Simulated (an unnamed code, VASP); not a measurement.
# One calculation of AlH2O2, two programs

```
CELL_PARAMETERS angstrom
2.88968 0.00000 0.00000
-1.44484 2.50254 0.00000
0.00000 0.00000 5.87164
ATOMIC_POSITIONS crystal
Al 0.00000 0.00000 0.00000
H 0.33333 0.66667 0.65681
H 0.66667 0.33333 0.34319
O 0.33333 0.66667 0.84062
O 0.66667 0.33333 0.15938
```

Alike in both runs: functional r2SCAN; k mesh 6 × 6 × 4; occupations gaussian, width 0.1 eV; no spin polarisation.

The unnamed code relaxed the structure, and its values are those at the end. VASP's run is a single point on that final structure, the one shown.

|  | VASP | unnamed code |
| --- | --- | --- |
| version | VASP 6.6.1 | unnamed code |
| potentials or method | VASP PAW PBE potentials, release 64 (Al, H, O) | scalar-relativistic, plane waves, PAW |
| plane-wave cutoff (eV) | 520 | 500 |
| valence electrons in the cell | 17 | 17 |

```csv
,VASP,unnamed code,unnamed code less VASP
gap on the k mesh at the Fermi level (eV),none,none,-
pressure (GPa),-0.3,0.0,+0.33
rms of the force components (eV/Å),0.036,0.006,-0.0298
```

VASP's potentials were made for PBE, not for r2SCAN. A gap of «none» marks a metal or a gap that the smearing closes. With one functional, cell and mesh, what is left measures potentials, basis and numerics.

The k mesh is coarse, so the values compare programs but aren't converged.

Time and hardware:

- unnamed code: 40 s of wall time on 1 thread of an Arm Neoverse V2, started by `dft run input.yaml --threads 1 --pin off --max-ram 2560MiB --backend cpu --events-out ev --progress --plain --runs-dir out`.

Each run was timed once on a shared host, so it is rough. The unnamed code's time covers its whole relaxation, of 17 steps. The unnamed code was a development build. These times show the scale of the cost.
